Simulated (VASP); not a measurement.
Runs of VASP 6.6.1 on Hf2Pd2Se2Br2O3. The structure is that of space group P6mm (No. 183), or close to it. The cells are those of the table. 

```csv
level,U,cell,k mesh,grid for exact exchange (PRECFOCK),share of exact exchange,screening parameter,gap on the mesh (eV),pressure (GPa),largest force (eV/Å)
PBE,-,"a = 5.759, b = 5.759, c = 8.525 Å, angles 90.0, 90.0, 120.0°, 11 atoms",4 × 4 × 2,-,-,-,none,-0.5,0.26
PBE,-,"a = 5.872, b = 5.872, c = 8.693 Å, angles 90.0, 90.0, 120.0°, 11 atoms",4 × 4 × 2,-,-,-,none,(c),1.34
RPBE,-,"a = 5.759, b = 5.759, c = 8.525 Å, angles 90.0, 90.0, 120.0°, 11 atoms",4 × 4 × 2,-,-,-,none,2.0,0.04
PBE,-,"a = 5.835, b = 5.835, c = 8.638 Å, angles 90.0, 90.0, 120.0°, 11 atoms",4 × 4 × 2,-,-,-,none,-3.3,1.01
PBE,-,"a = 5.641, b = 5.641, c = 8.351 Å, angles 90.0, 90.0, 120.0°, 11 atoms",4 × 4 × 2,-,-,-,none,(d),1.09
HSE06,-,"a = 5.759, b = 5.759, c = 8.525 Å, angles 90.0, 90.0, 120.0°, 11 atoms",3 × 3 × 2,Fast,0.25,0.2079 1/Å,none,(a),0.90
revPBE,-,"a = 5.759, b = 5.759, c = 8.525 Å, angles 90.0, 90.0, 120.0°, 11 atoms",4 × 4 × 2,-,-,-,none,1.4,0.10
PBE,-,"a = 5.681, b = 5.681, c = 8.410 Å, angles 90.0, 90.0, 120.0°, 11 atoms",4 × 4 × 2,-,-,-,none,3.0,0.62
PBE,-,"a = 5.797, b = 5.797, c = 8.582 Å, angles 90.0, 90.0, 120.0°, 11 atoms",4 × 4 × 2,-,-,-,none,-2.0,0.65
PBE,-,"a = 5.720, b = 5.720, c = 8.468 Å, angles 90.0, 90.0, 120.0°, 11 atoms",4 × 4 × 2,-,-,-,none,1.2,0.22
PBE+U,"Hf d U = 6.0 eV, Pd d U = 6.0 eV","a = 5.759, b = 5.759, c = 8.525 Å, angles 90.0, 90.0, 120.0°, 11 atoms",6 × 6 × 3,-,-,-,none,(b),1.18
```

Alike in all rows: task single point; potentials or basis VASP PAW PBE potentials, release 64 (Hf_pv, Pd, Se, Br, O); no spin polarisation; cutoff (eV) 520; smearing fermi-dirac 0.05 eV.

Fill in the values left out.

(a) -2.9; (b) 4.1; (c) -4.4; (d) 5.0.

Caveats: some runs use coarse meshes; spin-orbit coupling is left out, which moves the levels of the heavy elements; forces of over 1 eV/Å act on the atoms, so gaps and moduli don't describe the material at rest (at least some runs); the PAW data sets were made with another functional, which shifts forces and pressure a little (at least some runs); the cell stands under pressure (at least some runs); U without spin polarisation on a metal has little footing (at least some runs).

A k mesh can miss the band edges, and the runs leave out spin-orbit coupling on Br, Hf, Pd, Se.

A gap of «none» marks levels without a gap at the run's occupations.

Wall-clock times with 11 atoms in the input: PBE single point (7 runs), 2.2 to 2.6 min each on one MPI rank; revPBE single point, 3.2 min on one MPI rank; RPBE single point, 4.5 min on one MPI rank; PBE+U single point, 10 min on one MPI rank; HSE06 single point, 45 min on 4 MPI ranks. They ran on various AMD EPYC and Intel Xeon processors. Launch command of the longest: `mpirun -np 4 vasp_std > vasp.out`. The times give a sense of scale, and aren't a controlled comparison. The hosts were shared with other jobs.
